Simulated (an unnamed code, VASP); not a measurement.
Two plane-wave programs on Mg5Te2

```xyz
7
Lattice="3.0968 1.7879 5.4140 -3.0968 1.7879 5.4140 0.0000 -3.5759 5.4140" Properties=species:S:1:pos:R:3 pbc="T T T"
Mg    0.0000    0.0000    2.8815
Mg    0.0000    0.0000   13.3605
Mg    0.0000    1.7879    5.4140
Mg   -1.5484   -0.8940    5.4140
Mg    1.5484   -0.8940    5.4140
Te    0.0000    0.0000    0.0000
Te    0.0000    0.0000    8.1210
```

Alike in both runs: functional PBE; k mesh 6 × 6 × 6; occupations gaussian, width 0.1 eV; no spin polarisation.

The unnamed code relaxed the structure, and its values are those at the end. VASP's run is a single point on that final structure, the one shown.

|  | VASP | unnamed code |
| --- | --- | --- |
| version | VASP 6.6.1 | unnamed code |
| potentials or method | VASP PAW PBE potentials, release 64 (Mg, Te) | scalar-relativistic, plane waves, PAW |
| plane-wave cutoff (eV) | 520 | 420 |
| valence electrons in the cell | 22 | 82 |

The unnamed code gave:

* gap on the k mesh at the Fermi level (eV): none
* pressure (GPa): 0.0

Which values does VASP return?

gap on the k mesh at the Fermi level (eV): none; pressure (GPa): -0.1.

A gap of «none» marks a metal or a gap that the smearing closes. VASP's potentials hold 22 valence electrons a cell and the unnamed code's 82, so a difference there can come from the potentials and not from the codes.

Spin-orbit coupling is off throughout.

How long it took:

|  | unnamed code | VASP |
| --- | --- | --- |
| wall time | 75 s | not given |
| run on | 1 thread | 1 core |
| processor | Intel Xeon at 2.7 GHz | Intel Xeon 6975P-C (Granite Rapids) |
| launch command | `dft run input.yaml --threads 1 --pin off --max-ram 2560MiB --backend cpu --events-out ev --progress --plain --runs-dir out` | `mpirun -np 1 vasp_std > vasp.out` |

Each run was timed once on a shared host, so it is rough. The unnamed code's time covers its whole relaxation, of 5 steps. The unnamed code was a development build.
